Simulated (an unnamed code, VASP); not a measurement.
**Nb16N in VASP and in the unnamed code**

```xyz
17
Lattice="6.6000 0.0000 0.0000 0.0000 6.6000 0.0000 0.0000 0.0000 6.6000" Properties=species:S:1:pos:R:3 pbc="T T T"
Nb    0.2965    0.0478   -0.0019
Nb    3.0013    0.0467   -0.0020
Nb    0.0135    3.3482   -0.0018
Nb    0.0130    0.0480    3.2981
Nb    1.6489    1.7653    1.7155
Nb    3.2845    3.3476   -0.0017
Nb    3.2848    0.0482    3.2980
Nb    4.9487    1.6530    1.6036
Nb   -0.0418    3.3486    3.2984
Nb    1.6490    4.9306    1.7157
Nb    1.6489    1.7650    4.8809
Nb    3.3399    3.3489    3.2984
Nb    4.9490    5.0432    1.6031
Nb    4.9487    1.6533    4.9931
Nb    1.6490    4.9301    4.8806
Nb    4.9491    5.0434    4.9936
N     4.9489    0.0512   -0.0011
```

Alike in both runs: functional PBE; k mesh 2 × 2 × 2; occupations fermi-dirac, width 0.1 eV; no spin polarisation.

The unnamed code relaxed the structure, and its values are those at the end. VASP's run is a single point on that final structure, the one shown.

```csv
,VASP,unnamed code
version,VASP 6.6.1,unnamed code
potentials or method,"VASP PAW PBE potentials, release 64 (Nb_sv, N)","scalar-relativistic, plane waves, PAW"
plane-wave cutoff (eV),520,420
valence electrons in the cell,213,213
```

```tsv
	VASP	unnamed code	unnamed code less VASP
rms of the force components (eV/Å)	0.014	0.008	-0.0060
```

The k mesh is coarse, so the values compare programs but aren't converged.

How long it took:

- unnamed code: 17 s of wall time on 2 threads of an AMD EPYC 9R45 (Zen 5), started by `dft run input.yaml --threads 2 --pin off --max-ram 5120MiB --backend cpu --events-out ev --progress --plain --runs-dir out`.

Each time is that of a single run on a host shared with other jobs, which can slow it. The unnamed code's time covers its whole relaxation, of 9 steps. The unnamed code was a development build.
